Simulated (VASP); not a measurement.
# TaTi3 (Pm-3m) in VASP: single point with LDA

Aim: the single point of TaTi3 with LDA.

Everything below comes from runs of VASP 6.6.1. Logs are shortened: lines on timing, memory, paths and dates and some standing lists are left out, and cuts for length are marked.

## Step 1: The cell of the first run

Symmetry: Pm-3m, No. 221, cubic system. The conventional cell has a = 4.133 Å, b = 4.133 Å, c = 4.133 Å, α = 90.00°, β = 90.00°, γ = 90.00°. Ti (site symmetry 4/mmm) has 8 Ti at 2.92 Å and 4 Ta at 2.92 Å within 3.8 Å. Within 3.8 Å of Ta (site symmetry m-3m) lie 12 Ti at 2.92 Å.

## Step 2: Single point, LDA

INCAR

```
SYSTEM = TaTi3
  PREC = Accurate
  ENCUT = 500
  EDIFF = 1E-6
  ISMEAR = 0
  SIGMA = 0.1
  LREAL = .False.
  LASPH = .True.
  NELM = 120
  ALGO = Normal
  ISIF = 2
  LWAVE = .False.
  LCHARG = .True.
  LELF = .True.
  LVHAR = .True.
  NBANDS = 32
  GGA_COMPAT = .False.
```

KPOINTS

```
Automatic mesh
0
Gamma
  11 11 11
  0 0 0
```

POSCAR

```
TaTi3
1.0
    4.1330500000      0.0000000000      0.0000000000
    0.0000000000      4.1330500000      0.0000000000
    0.0000000000      0.0000000000      4.1330500000
Ti Ta
3 1
Direct
    0.0000000000      0.5000000000      0.5000000000
    0.5000000000      0.0000000000      0.5000000000
    0.5000000000      0.5000000000      0.0000000000
    0.0000000000      0.0000000000      0.0000000000
```

Potentials or basis: VASP PAW LDA potentials, release 64 (Ti_sv, Ta_pv).

Launch:

```bash
$ cat potpaw_LDA.64/Ti_sv/POTCAR potpaw_LDA.64/Ta_pv/POTCAR > POTCAR
$ mpirun -np 1 vasp_std > vasp.out
```

OUTCAR:

```text
SYSTEM = TaTi3
   PREC = Accurate
   ENCUT = 500
   EDIFF = 1E-6
   ISMEAR = 0
   LREAL = .False.
   LASPH = .True.
   NELM = 120
   ISIF = 2

 ion  position               nearest neighbor table
   1  0.000  0.500  0.500-   4 2.92   4 2.92   4 2.92   4 2.92
   2  0.500  0.000  0.500-   4 2.92   4 2.92   4 2.92   4 2.92
   3  0.500  0.500  0.000-   4 2.92   4 2.92   4 2.92   4 2.92
   4  0.000  0.000  0.000-   1 2.92   2 2.92   3 2.92   1 2.92   2 2.92   1 2.92   3 2.92   1 2.92
                             2 2.92   3 2.92   2 2.92   3 2.92

  LATTYP: Found a simple cubic cell.
 ALAT       =     4.1330500000

  Lattice vectors:

 A1 = (   4.1330500000,   0.0000000000,   0.0000000000)
 A2 = (   0.0000000000,   4.1330500000,   0.0000000000)
 A3 = (   0.0000000000,   0.0000000000,   4.1330500000)

Analysis of symmetry for initial positions (statically):
=====================================================================
 Subroutine PRICEL returns:
 Original cell was already a primitive cell.

 Routine SETGRP: Setting up the symmetry group for a
 simple cubic supercell.

 Subroutine GETGRP returns: Found 48 space group operations
 (whereof 48 operations were pure point group operations)
 out of a pool of 48 trial point group operations.

The static configuration has the point symmetry O_h .

Analysis of symmetry for dynamics (positions and initial velocities):
=====================================================================
 Subroutine PRICEL returns:
 Original cell was already a primitive cell.

 Routine SETGRP: Setting up the symmetry group for a
 simple cubic supercell.

 Subroutine GETGRP returns: Found 48 space group operations
 (whereof 48 operations were pure point group operations)
 out of a pool of 48 trial point group operations.

The dynamic configuration has the point symmetry O_h .

 Subroutine INISYM returns: Found 48 space group operations
 (whereof 48 operations are pure point group operations),
 and found     1 'primitive' translations

----------------------------------------------------------------------------------------

                                     Primitive cell

  volume of cell :      70.6012

  direct lattice vectors                    reciprocal lattice vectors
     4.133050000  0.000000000  0.000000000     0.241952069  0.000000000  0.000000000
     0.000000000  4.133050000  0.000000000     0.000000000  0.241952069  0.000000000
[... 89 lines left out ...]
   EDIFF  = 0.1E-05   stopping-criterion for ELM
   LREAL  =      F    real-space projection
   EDIFFG = 0.1E-04   stopping-criterion for IOM
   NSW    =      0    number of steps for IOM
   IBRION =     -1    ionic relax: 0-MD 1-quasi-New 2-CG
   NFREE  =      0    steps in history (QN), initial steepest desc. (CG)
   ISIF   =      2    stress and relaxation
   ISYM   =      2    0-nonsym 1-usesym 2-fastsym
   POTIM  = 0.5000    time-step for ionic-motion
   TEBEG  =    0.0;   TEEND  =   0.0 temperature during run
   PSTRESS=    0.0 pullay stress
   NELECT =      47.0000    total number of electrons
   NUPDOWN=      -1.0000    fix difference up-down
   EMIN   =  10.00;   EMAX   =-10.00  energy-range for DOS
   EFERMI =   0.00;   METHOD = LEGACY
   ISMEAR =     0;   SIGMA  =   0.10  broadening in eV -4-tet -1-fermi 0-gaus
   EFERMI_NEDOS =   21; number of points for ismear=-14 and -15
   IALGO  =     38    algorithm
   IMIX   =      4    mixing-type and parameters
     AMIX     =   0.40;   BMIX     =  1.00
     AMIX_MAG =   1.60;   BMIX_MAG =  1.00
  volume/ion in A,a.u.               =      17.65       119.11
  Fermi-wavevector in a.u.,A,eV,Ry     =   1.429454  2.701276 27.801304  2.043338
  Thomas-Fermi vector in A             =   2.549406
   LORBIT       =      0    0 simple, 1 ext, 2 COOP (PROOUT), +10 PAW based schemes
   GGA     = CA    functional components
   LHFCALC =     F    Hartree Fock is set to
   AEXX    =    0.0000 exact exchange contribution
   IVDW    =     0    specifies the selected vdW correction
   LEPSILON=     F    determine dielectric tensor
   LRPA    =     F    only Hartree local field effects (RPA)
 non-spin polarized calculation
 Gauss-broadening in eV      SIGMA  =   0.10
  energy-cutoff  :      500.00
  volume of cell :       70.60
 maximum number of plane-waves:      1814
 NGX is ok and might be reduce to    30

 number of electron      47.0000031 magnetization

 Free energy of the ion-electron system (eV)
  ---------------------------------------------------
  ext. energy  EPLUGINS =         0.00000000
  ---------------------------------------------------
  free energy    TOTEN  =       -37.97199081 eV

  energy without entropy =      -37.94312739  energy(sigma->0) =      -37.95755910

 E-fermi :   7.3503     XC(G=0): -12.0245

 val. band max:        7.3496194891   @ k =   0.3636   0.3636   0.1818
 cond. band min:       7.3515788509   @ k =   0.2727   0.1818   0.0909
 fundamental gap:      0.0019593618
 Fermi energy:         7.3503086080

 k-point     1 :       0.0000    0.0000    0.0000
  band No.  band energies     occupation
      1     -48.6837      2.00000
      2     -48.5629      2.00000
      3     -48.5629      2.00000
      4     -26.5465      2.00000
      5     -26.5465      2.00000
      6     -26.5465      2.00000
[... 829 lines left out ...]
     31       9.9869      0.00000
     32      10.4448      0.00000

 [... further k-points ...]

------------------------ aborting loop because EDIFF is reached ----------------------------------------

  FORCE on cell =-STRESS in cart. coord.  units (eV):
  Direction    XX          YY          ZZ          XY          YZ          ZX
  --------------------------------------------------------------------------------------
  -------------------------------------------------------------------------------------
  Total       -4.1798572     -4.1798572     -4.1798572     -0.0000000     -0.0000000     -0.0000000
  in kB      -94.8549618    -94.8549618    -94.8549618     -0.0000000     -0.0000000     -0.0000000
  external PRESSURE =     -94.8549618 kB  Pullay stress =       0.0000000 kB

 VOLUME and BASIS-vectors are now :
 -----------------------------------------------------------------------------
  energy-cutoff  :      500.00
  volume of cell :       70.60
      direct lattice vectors                 reciprocal lattice vectors
     4.133050000  0.000000000  0.000000000     0.241952069  0.000000000  0.000000000
     0.000000000  4.133050000  0.000000000     0.000000000  0.241952069  0.000000000
     0.000000000  0.000000000  4.133050000     0.000000000  0.000000000  0.241952069

 POSITION                                       TOTAL-FORCE (eV/Angst)
 -----------------------------------------------------------------------------------
      0.00000      2.06652      2.06652         0.000000      0.000000      0.000000
      2.06652      0.00000      2.06652         0.000000      0.000000      0.000000
      2.06652      2.06652      0.00000         0.000000      0.000000      0.000000
      0.00000      0.00000      0.00000         0.000000      0.000000      0.000000
 -----------------------------------------------------------------------------------
    total drift:                                0.000000      0.000000     -0.000000

  FREE ENERGIE OF THE ION-ELECTRON SYSTEM (eV)
  ---------------------------------------------------
  free  energy   TOTEN  =       -37.9719908070 eV

  energy  without entropy=      -37.9431273870  energy(sigma->0) =      -37.95755910
```

OSZICAR:

```text
N       E                     dE             d eps       ncg     rms          rms(c)
DAV:   1     0.571800675149E+03    0.57180E+03   -0.23287E+04  3600   0.169E+03
DAV:   2     0.220211031526E+02   -0.54978E+03   -0.53534E+03  3624   0.524E+02
DAV:   3    -0.366463673924E+02   -0.58667E+02   -0.55792E+02  6272   0.144E+02
DAV:   4    -0.419833776454E+02   -0.53370E+01   -0.52887E+01  5320   0.388E+01
DAV:   5    -0.422457159761E+02   -0.26234E+00   -0.26227E+00  5168   0.718E+00    0.188E+01
DAV:   6    -0.392050554403E+02    0.30407E+01   -0.29803E+01  5496   0.373E+01    0.818E+00
DAV:   7    -0.381418973480E+02    0.10632E+01   -0.77238E+00  4920   0.173E+01    0.482E+00
DAV:   8    -0.379661684457E+02    0.17573E+00   -0.15805E+00  4624   0.768E+00    0.177E+00
DAV:   9    -0.379706743703E+02   -0.45059E-02   -0.21679E-01  5160   0.417E+00    0.467E-01
DAV:  10    -0.379719380690E+02   -0.12637E-02   -0.24481E-02  5064   0.944E-01    0.184E-01
DAV:  11    -0.379720212958E+02   -0.83227E-04   -0.42302E-03  5224   0.375E-01    0.618E-02
DAV:  12    -0.379719999434E+02    0.21352E-04   -0.27143E-04  5104   0.994E-02    0.244E-02
DAV:  13    -0.379719909975E+02    0.89459E-05   -0.30921E-05  4408   0.458E-02    0.139E-02
DAV:  14    -0.379719908070E+02    0.19053E-06   -0.78858E-06  4600   0.253E-02
   1 F= -.37971991E+02 E0= -.37957559E+02  d E =-.288634E-01
```

stdout:

```text
POSCAR found type information on POSCAR TiTa
 POSCAR found :  2 types and       4 ions
 scaLAPACK will be used
 LDA part: xc-table for (Slater(with rela. corr.)+CA(PZ))
 , standard interpolation
 POSCAR, INCAR and KPOINTS ok, starting setup
 FFT: planning ... GRIDC
 FFT: planning ... GRID_SOFT
 FFT: planning ... GRID
 WAVECAR not read
 entering main loop
```

It took 3 min on 1 thread of Intel Xeon 8481C, shared host; peak memory 0.22 GiB.

What came out:

| Item | Value |
| --- | --- |
| Free energy | -37.9720 eV |
| Pressure | -9.5 GPa |
| Band gap on the k mesh | zero (an odd number of electrons rules out a gap without spin polarisation) |

Levels at points of the mesh, in eV from the Fermi level:
```tsv
k point	band 19	band 20	band 21	band 22	band 23	band 24	band 25	band 26	band 27	band 28
(0.00, 0.00, 0.00)	-2.70	-2.17	-2.17	-2.17	0.74	0.74	0.74	2.49	2.49	2.94
```

Caveat: the cell stands under tension; spin-orbit coupling is left out, which moves the levels of the heavy elements.
